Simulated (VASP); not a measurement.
Runs of VASP 6.6.1 on As4S. The structure is that of space group Pm-3m (No. 221), or close to it. The cells are those of the table. The cell was generated, and may not be a known phase.

```csv
task,cell,k mesh,gap on the mesh (eV),pressure (GPa)
single point,"a = 4.794 Å, 5 atoms",8 × 8 × 8,none,0.0
relaxation of cell and atoms,"relaxed from a = 4.819 Å, 5 atoms",8 × 8 × 8,none,0.0
single point,"a = 4.946 Å, 5 atoms",4 × 4 × 4,none,(a)
single point,"a = 4.819 Å, 5 atoms",4 × 4 × 4,none,0.1
```

Alike in all rows: level PBE; potentials or basis VASP PAW PBE potentials, release 64 (As, S); no spin polarisation; cutoff (eV) 500; smearing gaussian 0.1 eV.

**Question.** Estimate the missing entries.

**Answer.** (a) -4.0.

Caveats: the cell stands under tension (at least some runs).

A k mesh can miss the band edges, and the runs leave out spin-orbit coupling on As.

A gap of «none» marks levels without a gap at the run's occupations.

Wall-clock times with 5 atoms in the input: PBE single point (3 runs), 25 to 59 s each; PBE cell relaxation, 2.2 min. They ran on one MPI rank of Intel Xeon (Emerald Rapids) or Intel Xeon 8481C. Each time covers all that its run computed. The hosts were shared, so the times are rough.
